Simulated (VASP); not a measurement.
# LiCu: single point with PBE

LiCu:

```xyz
2
Lattice="2.5788 0.0000 0.0000 0.0000 2.5788 0.0000 0.0000 0.0000 3.8790" Properties=species:S:1:pos:R:3 pbc="T T T"
Li    1.2894    1.2894    1.9395
Cu    0.0000    0.0000    0.0000
```

The cell was generated, and may not be a known phase.

```
Program                : VASP 6.6.1
Task                   : single point
Functional             : PBE
Potentials or basis    : VASP PAW PBE potentials, release 64 (Li_sv, Cu_sv_GW)
Cutoff                 : 880 eV
k mesh                 : 20 × 20 × 16
Occupations            : gaussian, width 0.1 eV
Spin                   : no spin polarisation
Dipole correction      : no
Further INCAR settings : ALGO = Normal; EDIFF = 1e-06; NBANDS = 18
```

```
Pressure               : -0.2 GPa
Band gap on the k mesh : zero (bands 11 and 12 overlap by 6.68 eV)
```

Levels at points of the mesh, in eV from the Fermi level:
```tsv
k point	band 8	band 9	band 10	band 11	band 12	band 13	band 14	band 15
(0.00, 0.00, 0.00)	-3.35	-2.14	-2.14	-1.77	1.09	6.38	12.80	12.80
(0.50, 0.00, 0.00)	-3.06	-2.31	-2.05	-0.70	-0.07	7.09	8.31	9.38
(0.50, 0.50, 0.00)	-2.89	-2.47	-1.37	2.24	2.24	5.48	9.06	10.95
(0.00, 0.00, 0.50)	-2.64	-2.60	-2.17	-2.17	-1.77	14.93	14.98	15.07
(0.50, 0.00, 0.50)	-2.31	-2.28	-2.07	-0.49	-0.29	2.00	6.33	17.02
(0.50, 0.50, 0.50)	-3.15	-2.17	-1.37	4.86	4.86	5.88	5.88	6.14
```

Wall time 9.5 min on 1 thread of Intel(R) Xeon(R) Platinum 8488C (Sapphire Rapids), with other jobs on the host, peak memory 0.79 GiB.
